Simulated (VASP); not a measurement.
# MgSn7O15 (a cell with a defect) in VASP: further runs, part 2 of 2

VASP 6.6.1. The steps go on from the part before.

### 3 Single point, LDA

Contents of INCAR:

```
  PREC = Accurate
  ENCUT = 520
  EDIFF = 1E-6
  ISMEAR = -1
  SIGMA = 0.01
  LREAL = F
  LASPH = T
  NELM = 120
  ALGO = Normal
  ISIF = 2
  LWAVE = F
  LCHARG = F
  NBANDS = 112
  GGA_COMPAT = F
```

Contents of KPOINTS:

```
Automatic mesh
0
Gamma
  1 1 1
  0.25 0.25 0.25
```

Contents of POSCAR:

```
MgSn7O15
1.0
    4.8274600300      4.8274600300      0.0000000000
   -4.8274600300      4.8274600300      0.0000000000
    0.0000000000      0.0000000000      6.4759066800
Sn O Mg
7 15 1
Direct
   -0.0510553000      0.4866252200      0.2231583000
    0.5179545700      0.0041764000      0.2499116000
    0.0027569600      0.0001962400      0.0001854400
    0.5026473800      0.5035049200      0.0003826500
    0.0560745700      0.4874488500      0.7785906900
    0.4879988800      0.0037514000      0.7511992900
    0.0031390700     -0.0202305200      0.4999954600
   -0.0161981300      0.8016318600      0.2369856200
    0.5473410200      0.3167013200      0.2572163500
   -0.0126915200      0.1894702400      0.2540456100
    0.5287327900      0.6942862200      0.2517574700
    0.3091032400      0.0110656600      0.0139418500
    0.8070136200      0.4963140800     -0.0425370000
    0.1985889700      0.4880540700      0.0441508500
    0.6968136200      0.0065981100     -0.0128507100
    0.0261018600      0.8025661300      0.7633559400
    0.4662534200      0.3158474300      0.7434471000
    0.0148582200      0.1903815500      0.7467566400
    0.4697757600      0.6937442500      0.7490946400
    0.3070251600      0.0040388800      0.4879587600
    0.0034171300      0.5420494700      0.5006455200
    0.6988496900     -0.0072577900      0.5129517900
    0.5028913000      0.5091518300      0.5004466800
```

Potentials or basis: VASP PAW LDA potentials, release 64 (Sn_d, O, Mg).

Started as:

```console
$ cat potpaw_LDA.64/Sn_d/POTCAR potpaw_LDA.64/O/POTCAR potpaw_LDA.64/Mg/POTCAR > POTCAR
$ mpirun -np 1 vasp_std > vasp.out
```

OUTCAR:

```text
PREC = Accurate
   ENCUT = 520
   EDIFF = 1E-6
   ISMEAR = -1
   LREAL = F
   LASPH = T
   NELM = 120
   ISIF = 2

 ion  position               nearest neighbor table
   1  0.949  0.487  0.223-  21 1.87  13 1.98  10 2.06  14 2.06   8 2.17   5 2.97   4 3.37  23 3.54
                             3 3.64   5 3.67
   2  0.518  0.004  0.250-  12 2.09  15 2.09  22 2.11  20 2.11  11 2.12   9 2.14   6 3.24   6 3.25
                             3 3.68   7 3.69
   3  0.003  0.000  0.000-  16 2.05   8 2.05  15 2.09  10 2.09  18 2.09  12 2.09   7 3.24   7 3.24
                             1 3.64   5 3.64   2 3.68   6 3.68
   4  0.503  0.504  0.000-  11 2.09  19 2.09  13 2.10  14 2.10  17 2.11   9 2.12  23 3.24  23 3.24
                             5 3.37   1 3.37
   5  0.056  0.487  0.779-  21 1.87  14 1.98  18 2.06  13 2.06  16 2.16   1 2.97   4 3.37  23 3.55
                             3 3.64   1 3.67
   6  0.488  0.004  0.751-  15 2.09  12 2.10  20 2.11  22 2.11  19 2.12  17 2.14   2 3.24   2 3.25
                             3 3.68   7 3.69
   7  0.003  0.980  0.500-  22 2.08  20 2.08  16 2.10   8 2.10  10 2.14  18 2.15   3 3.24   3 3.24
                             2 3.69   6 3.69
   8  0.984  0.802  0.237-   3 2.05   7 2.10   1 2.17
   9  0.547  0.317  0.257-  23 2.07   4 2.12   2 2.14
  10  0.987  0.189  0.254-   1 2.06   3 2.09   7 2.14
  11  0.529  0.694  0.252-  23 2.05   4 2.09   2 2.12
  12  0.309  0.011  0.014-   2 2.09   3 2.09   6 2.10
  13  0.807  0.496  0.957-   1 1.98   5 2.06   4 2.10
  14  0.199  0.488  0.044-   5 1.98   1 2.06   4 2.10
  15  0.697  0.007  0.987-   6 2.09   3 2.09   2 2.09
  16  0.026  0.803  0.763-   3 2.05   7 2.10   5 2.16
  17  0.466  0.316  0.743-  23 2.07   4 2.11   6 2.14
  18  0.015  0.190  0.747-   5 2.06   3 2.09   7 2.15
  19  0.470  0.694  0.749-  23 2.06   4 2.09   6 2.12
  20  0.307  0.004  0.488-   7 2.08   6 2.11   2 2.11
  21  0.003  0.542  0.501-   5 1.87   1 1.87
  22  0.699  0.993  0.513-   7 2.08   2 2.11   6 2.11
  23  0.503  0.509  0.500-  11 2.05  19 2.06  17 2.07   9 2.07   4 3.24   4 3.24   1 3.54   5 3.55

  LATTYP: Found a simple tetragonal cell.
 ALAT       =     6.8270594462
 C/A-ratio  =     0.9485645659

  Lattice vectors:

 A1 = (   4.8274600300,   4.8274600300,   0.0000000000)
[... 178 lines left out ...]
   IVDW    =     0    specifies the selected vdW correction
   LEPSILON=     F    determine dielectric tensor
   LRPA    =     F    only Hartree local field effects (RPA)
 non-spin polarized calculation
  energy-cutoff  :      520.00
  volume of cell :      301.83
 maximum number of plane-waves:      8114
 NGX is ok and might be reduce to    50
   NGX = 25   NGY = 25   NGZ = 25

 number of electron     189.9999994 magnetization

 Free energy of the ion-electron system (eV)
  ---------------------------------------------------
  ext. energy  EPLUGINS =         0.00000000
  ---------------------------------------------------
  free energy    TOTEN  =      -156.96910207 eV

  energy without entropy =     -156.96910207  energy(sigma->0) =     -156.96910207

 E-fermi :   4.5305     XC(G=0): -11.1084

 val. band max:        4.2525155674   @ k =   0.2500  -0.2500   0.2500
 cond. band min:       6.6155776628   @ k =  -0.2500   0.2500   0.2500
 fundamental gap:      2.3630620954
 Fermi energy:         4.5304854907

 k-point     1 :       0.2500    0.2500    0.2500
  band No.  band energies     occupation
      1     -17.2296      2.00000
      2     -16.8733      2.00000
      3     -16.4700      2.00000
      4     -16.3810      2.00000
      5     -16.2000      2.00000
      6     -16.1676      2.00000
[... 429 lines left out ...]
    106      11.4370      0.00000
    107      11.7317      0.00000
 [bands above 107 left out]

------------------------ aborting loop because EDIFF is reached ----------------------------------------

  FORCE on cell =-STRESS in cart. coord.  units (eV):
  Direction    XX          YY          ZZ          XY          YZ          ZX
  --------------------------------------------------------------------------------------
  -------------------------------------------------------------------------------------
  Total      -18.9072281    -19.1822684     -7.9213826      6.0558157      0.1053693      0.0651373
  in kB     -100.3622745   -101.8222279    -42.0478333     32.1451368      0.5593155      0.3457580
  external PRESSURE =     -81.4107786 kB  Pullay stress =       0.0000000 kB

 VOLUME and BASIS-vectors are now :
 -----------------------------------------------------------------------------
  energy-cutoff  :      520.00
  volume of cell :      301.83
      direct lattice vectors                 reciprocal lattice vectors
     4.827460030  4.827460030  0.000000000     0.103574136  0.103574136  0.000000000
    -4.827460030  4.827460030  0.000000000    -0.103574136  0.103574136  0.000000000
     0.000000000  0.000000000  6.475906680     0.000000000  0.000000000  0.154418532

 POSITION                                       TOTAL-FORCE (eV/Angst)
 -----------------------------------------------------------------------------------
      2.23183      6.93016      1.44515         0.113117      0.161920     -0.033895
      2.48024      2.52057      1.61840        -0.000326     -0.028106     -0.018513
      0.01236      0.01426      0.00120         0.035799      0.008750      0.004800
     -0.00414      4.85716      0.00248        -0.006000      0.011683      0.002666
     -2.08244      2.62384      5.04208        -0.201729     -0.093868      0.032960
      2.33769      2.37390      4.86470         0.007948      0.004055      0.011372
[... 15 lines left out ...]
     -1.41875      8.16609      3.32183        -0.115266     -0.017978     -0.063793
     -0.03022      4.88560      3.24085        -0.004581     -0.001647     -0.000031
 -----------------------------------------------------------------------------------
    total drift:                               -0.001509     -0.000794     -0.000213

  FREE ENERGIE OF THE ION-ELECTRON SYSTEM (eV)
  ---------------------------------------------------
  free  energy   TOTEN  =      -156.9691020683 eV

  energy  without entropy=     -156.9691020683  energy(sigma->0) =     -156.96910207
```

OSZICAR:

```text
N       E                     dE             d eps       ncg     rms          rms(c)
DAV:   1     0.335325606679E+04    0.33533E+04   -0.81807E+04  1008   0.254E+03
DAV:   2     0.687975625312E+03   -0.26653E+04   -0.25421E+04   912   0.829E+02
DAV:   3    -0.913579341248E+02   -0.77933E+03   -0.74300E+03   984   0.313E+02
DAV:   4    -0.177807084617E+03   -0.86449E+02   -0.84754E+02  1072   0.116E+02
DAV:   5    -0.181242873052E+03   -0.34358E+01   -0.34046E+01  1032   0.237E+01    0.297E+01
DAV:   6    -0.157087404675E+03    0.24155E+02   -0.94279E+01  1440   0.798E+01    0.108E+01
DAV:   7    -0.157372783304E+03   -0.28538E+00   -0.10875E+01   968   0.110E+01    0.656E+00
DAV:   8    -0.157088170435E+03    0.28461E+00   -0.23422E+00  1248   0.749E+00    0.219E+00
DAV:   9    -0.156964570423E+03    0.12360E+00   -0.62959E-01  1280   0.528E+00    0.372E-01
DAV:  10    -0.156969131109E+03   -0.45607E-02   -0.64624E-02   984   0.118E+00    0.231E-01
DAV:  11    -0.156969275441E+03   -0.14433E-03   -0.44165E-03  1376   0.505E-01    0.166E-01
DAV:  12    -0.156969097338E+03    0.17810E-03   -0.25051E-03  1288   0.283E-01    0.453E-02
DAV:  13    -0.156969100981E+03   -0.36430E-05   -0.34461E-04  1160   0.111E-01    0.173E-02
DAV:  14    -0.156969101956E+03   -0.97493E-06   -0.43226E-05  1248   0.382E-02    0.799E-03
DAV:  15    -0.156969102068E+03   -0.11191E-06   -0.46045E-06   904   0.123E-02
   1 F= -.15696910E+03 E0= -.15696910E+03  d E =-.168234E-12
```

Run time: 3.3 min. Hardware: 1 thread of Intel Xeon 8259CL, shared host; peak memory 0.34 GiB.

What came out:

| Item | Value |
| --- | --- |
| Free energy | -156.9691 eV |
| Pressure | -8.1 GPa |
| Largest force | 0.293 eV/Å |
| Band gap on the k mesh | 2.36 eV |

Forces on the atoms (eV/Å):
```
Sn   0.113  0.162 -0.034
Sn   0.000 -0.028 -0.019
Sn   0.036  0.009  0.005
Sn  -0.006  0.012  0.003
Sn  -0.202 -0.094  0.033
Sn   0.008  0.004  0.011
Sn  -0.019  0.031  0.027
O   -0.084  0.047  0.032
O   -0.038 -0.002 -0.112
O    0.036 -0.085 -0.067
O    0.027 -0.018 -0.107
O    0.047  0.031 -0.048
O    0.145  0.091  0.222
O   -0.130 -0.098 -0.244
O   -0.045 -0.047  0.042
O   -0.049  0.060 -0.029
O   -0.030  0.018  0.137
O    0.089 -0.030  0.071
O    0.042  0.007  0.103
O    0.125  0.003  0.060
O    0.053 -0.053 -0.022
O   -0.115 -0.018 -0.064
Mg  -0.005 -0.002  0.000
```

Caveat: spin-orbit coupling is left out, which moves the levels of the heavy elements.

### 4 Single point, r2SCAN

POSCAR is that of step 3.

Contents of INCAR.step1:

```
SYSTEM = MgSn7O15
ALGO = Normal
EDIFF = 1E-5
ENCUT = 580
GGA = PE
GGA_COMPAT = .FALSE.
ISMEAR = -1
LASPH = .TRUE.
LCHARG = .FALSE.
LREAL = .FALSE.
LWAVE = .TRUE.
NBANDS = 112
NELM = 120
PREC = Accurate
SIGMA = 0.01
```

Contents of INCAR.step2:

```
SYSTEM = MgSn7O15
ALGO = Normal
EDIFF = 1E-6
ENCUT = 580
GGA_COMPAT = .FALSE.
ISIF = 2
ISMEAR = -1
ISTART = 1
LASPH = .TRUE.
LCHARG = .FALSE.
LMIXTAU = .TRUE.
LREAL = .FALSE.
LWAVE = .FALSE.
METAGGA = R2SCAN
NBANDS = 112
NELM = 120
PREC = Accurate
SIGMA = 0.01
```

KPOINTS is that of step 3.

Potentials or basis: VASP PAW PBE potentials, release 64 (Sn_d, O, Mg).

Started as:

```console
$ cat potpaw_PBE.64/Sn_d/POTCAR potpaw_PBE.64/O/POTCAR potpaw_PBE.64/Mg/POTCAR > POTCAR
$ cp INCAR.step1 INCAR
$ mpirun -np 1 vasp_std > vasp.out
$ cp INCAR.step2 INCAR
$ mpirun -np 1 vasp_std > vasp.out
```

It took 15 min on 1 thread of Intel Xeon 8259CL, shared host; peak memory 0.49 GiB.

Results (log left out):

| Property | Result |
| --- | --- |
| Free energy | -308.0033 eV |
| Pressure | -5.0 GPa |
| Largest force | 0.272 eV/Å |
| Band gap on the k mesh | 3.00 eV |

Forces on the atoms (eV/Å):
```
Sn   0.101  0.210 -0.010
Sn  -0.018 -0.037  0.023
Sn   0.072 -0.017  0.005
Sn  -0.003  0.007  0.004
Sn  -0.258 -0.085  0.008
Sn   0.017  0.022 -0.030
Sn  -0.021  0.033  0.030
O   -0.072  0.031 -0.051
O    0.025 -0.073 -0.115
O   -0.039 -0.030 -0.062
O   -0.044  0.039 -0.132
O    0.004 -0.011 -0.027
O    0.102  0.036  0.192
O   -0.080 -0.050 -0.217
O    0.000 -0.004  0.021
O   -0.031  0.050  0.052
O    0.043 -0.039  0.144
O    0.030  0.042  0.068
O   -0.019  0.076  0.125
O    0.074 -0.066  0.033
O    0.177 -0.178 -0.023
O   -0.057  0.046 -0.038
Mg  -0.004 -0.003  0.000
```

Stress tensor (GPa, compression positive):
```
-7.14  3.14  0.04
 3.14 -7.30  0.06
 0.04  0.06 -0.59
```

Levels at points of the mesh, in eV from the valence-band top:
| k point | band 93 | band 94 | band 95 | band 96 | band 97 | band 98 |
| --- | --- | --- | --- | --- | --- | --- |
| (0.25, 0.25, 0.25) | -0.25 | -0.21 | -0.03 | 3.14 | 4.37 | 4.89 |

Caveat: the PAW data sets were made with another functional, which shifts forces and pressure a little; spin-orbit coupling is left out, which moves the levels of the heavy elements.

### 5 Overview

| level | potentials or basis | cutoff (eV) | gap on the mesh (eV) | pressure (GPa) | largest force (eV/Å) |
| --- | --- | --- | --- | --- | --- |
| PBE | VASP PAW PBE potentials, release 64 (Sn_d, O, Mg) | 520 | 2.45 | 1.5 | 0.07 |
| LDA | VASP PAW LDA potentials, release 64 (Sn_d, O, Mg) | 520 | 2.36 | -8.1 | 0.29 |
| r2SCAN | VASP PAW PBE potentials, release 64 (Sn_d, O, Mg) | 580 | 3.00 | -5.0 | 0.27 |

Alike in all rows: task single point; no spin polarisation; cell as given; k mesh 1 × 1 × 1, shifted; smearing fermi-dirac 0.01 eV.

Caveats: spin-orbit coupling is left out, which moves the levels of the heavy elements; the PAW data sets were made with another functional, which shifts forces and pressure a little (at least some runs).

Total energies depend on the potentials used, so only differences within one code and one set of settings carry meaning.
